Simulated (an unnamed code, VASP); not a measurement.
Two plane-wave programs on HfH5

```
CELL_PARAMETERS angstrom
0.00000 2.56768 2.56768
2.56768 0.00000 2.56768
2.56768 2.56768 0.00000
ATOMIC_POSITIONS crystal
Hf 0.00000 0.00000 0.00000
H 0.37690 0.37690 0.86929
H 0.37690 0.86929 0.37690
H 0.86929 0.37690 0.37690
H 0.37690 0.37690 0.37690
H 0.75000 0.75000 0.75000
```

Change from the starting cell: species swapped into the ErCu5 type (F-43m, No. 216).

Alike in both runs: task relaxation of cell and atoms; functional PBE; k mesh 12 × 12 × 12; occupations gaussian, width 0.1 eV; no spin polarisation.

```csv
,VASP,unnamed code
version,VASP 6.6.1,unnamed code
potentials or method,"VASP PAW PBE potentials, release 64 (Hf_pv, H)","scalar-relativistic, plane waves, PAW"
plane-wave cutoff (eV),600,420
valence electrons in the cell,15,31
```

The unnamed code gave:

```
gap on the k mesh at the Fermi level, each at its own relaxed structure (eV)  : none
relaxed volume (Å³/atom)                                                      : 5.65
relaxed length of the cell vector where the two differ most in proportion (Å) : 3.632
```

Q: What did VASP give for the same quantities?

A: gap on the k mesh at the Fermi level, each at its own relaxed structure (eV): none; relaxed volume (Å³/atom): 5.61; relaxed length of the cell vector where the two differ most in proportion (Å): 3.625.

A gap of «none» marks a metal or a gap that the smearing closes. VASP's potentials hold 15 valence electrons a cell and the unnamed code's 31, so a difference there can come from the potentials and not from the codes.

Neither program's run includes spin-orbit coupling.

Time and hardware:

|  | VASP | unnamed code |
| --- | --- | --- |
| wall time | not given | 43 s |
| run on | 1 core | 1 thread |
| processor | AMD EPYC 7R13 (Zen 3) | Intel Xeon at 2.5 GHz (Skylake/Cascade Lake) |
| launch command | `mpirun -np 1 vasp_std > vasp.out` | `dft run input.yaml --threads 1 --pin off --max-ram 2560MiB --backend cpu --events-out ev --progress --plain --runs-dir out` |

Each time is that of a single run on a host shared with other jobs, which can slow it. The unnamed code's time covers its whole relaxation, of 4 steps. The unnamed code was a development build. These times show the scale of the cost.
